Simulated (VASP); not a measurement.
Write the native input for VASP 6.6.1 that does the following.

| Item | Value |
| --- | --- |
| Task | single point |
| Functional | PBE |
| Dispersion | D3(BJ) |
| Potentials or basis | VASP PAW PBE potentials, release 64 (C, H) |
| Cutoff | 520 eV |
| k mesh | 6 × 6 × 1 |
| Occupations | gaussian, width 0.1 eV |
| Spin | no spin polarisation |
| Dipole correction | yes |
| Further INCAR settings | ALGO = Normal; EDIFF = 1e-07; NBANDS = 28 |

The structure of HC4 lies in POSCAR:

```
HC4
1.0
    4.9314011428      0.0000000001      0.0000000000
   -2.4657005715      4.2707186659      0.0000000000
    0.0000000000      0.0000000000     18.0000000000
C H
8 2
Direct
    0.1666666667      0.3333333333      0.2222222222
    0.1666666667      0.8333333333      0.2222222222
    0.6666666667      0.3333333333      0.2222222222
    0.6666666667      0.8333333333      0.2222222222
    0.3333333333      0.1666666667      0.2222222222
    0.3333333333      0.6666666667      0.2222222222
    0.8333333333      0.1666666667      0.2222222222
    0.8333333333      0.6666666667      0.2222222222
    0.1840954590      0.1840961602      0.2827777778
    0.3159045410      0.3159038398      0.2827777778
```

The input as run:

INCAR

```
SYSTEM = HC4
  PREC = Accurate
  ENCUT = 520
  EDIFF = 1E-7
  ISMEAR = 0
  SIGMA = 0.1
  LREAL = .False.
  LASPH = .True.
  NELM = 100
  ALGO = Normal
  ISIF = 2
  LWAVE = .False.
  LCHARG = .False.
  LDIPOL = .True.
  IDIPOL = 3
  DIPOL = 0.5 0.5 0.234
  GGA = PE
  IVDW = 12
  NBANDS = 28
```

KPOINTS

```
regular mesh
0
Gamma
  6 6 1
  0 0 0
```

Potentials or basis: VASP PAW PBE potentials, release 64 (C, H).

Command:

```sh
$ cat potpaw_PBE.64/C/POTCAR potpaw_PBE.64/H/POTCAR > POTCAR
$ mpirun -np 1 vasp_std > vasp.out
```

It gave:

```yaml
Largest_force: 9.211 eV/Å
Band_gap_on_the_k_mesh: zero (bands 17 and 18 overlap by 0.03 eV)
Dispersion_energy_per_atom: -0.081 eV
```

It took 7.2 min on 1 thread of Intel(R) Xeon(R) 6975P-C (Granite Rapids), with other jobs on the host, peak memory 0.53 GiB.
